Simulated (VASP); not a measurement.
Co2Pd:

```
Pd Co
1.0
     2.63793    0.00000    0.00000
    -1.31897    2.28451    0.00000
     0.00000    0.00000    6.31934
Pd Co
1 2
Direct
  0.00000 0.00000 0.00000
  0.66667 0.33333 0.34978
  0.33333 0.66667 0.65022
```

```yaml
Program: VASP 6.6.1
Task: relaxation of cell and atoms
Functional: PBEsol
Potentials_or_basis: VASP PAW PBE potentials, release 64 (Pd, Co)
Cutoff: 600 eV
k_mesh: 12 × 12 × 4
Occupations: fermi-dirac, width 0.05 eV
Spin: collinear spin, ferromagnetic start
Starting_moments: "[0.0, 2.0, 2.0] μB"
```

At the start: pressure -10.9 GPa; volume 12.69 Å³/atom.

Q: How do energy, volume and symmetry change on relaxing?

A: Over 5 steps the energy falls by 25.5 meV/atom and the volume is 11.98 Å³/atom (-5.6 %); space group P-3m1 (No. 164, to 0.1 Å) before and after; moment 3.67 μB per cell.

Step by step:
| step | energy change (eV) | largest force (eV/Å) | pressure (GPa) | volume (Å³) |
| --- | --- | --- | --- | --- |
| 1 | 0.0000 | 0.0601 | -10.91 | 38.08 |
| 2 | 0.0575 | 0.2231 | 18.75 | 33.51 |
| 3 | -0.0763 | 0.0504 | -0.19 | 36.00 |
| 4 | -0.0763 | 0.0528 | 0.05 | 35.96 |
| 5 | -0.0765 | 0.0068 | 0.05 | 35.95 |

Final structure:
```
CELL_PARAMETERS angstrom
2.58536 0.00000 0.00000
-1.29268 2.23899 0.00000
0.00000 0.00000 6.21119
ATOMIC_POSITIONS crystal
Pd 0.00000 0.00000 0.00000
Co 0.66667 0.33333 0.34961
Co 0.33333 0.66667 0.65039
```

Caveat: the PAW data sets were made with another functional, which shifts forces and pressure a little.

The PBEsol cell relaxation behind this (3 atoms in its input) needed 6.9 min of wall time on one MPI rank of Intel Xeon Platinum 8488C (Sapphire Rapids). Launch command: `mpirun -np 1 vasp_std > vasp.out`. The host was shared, so the time is rough.
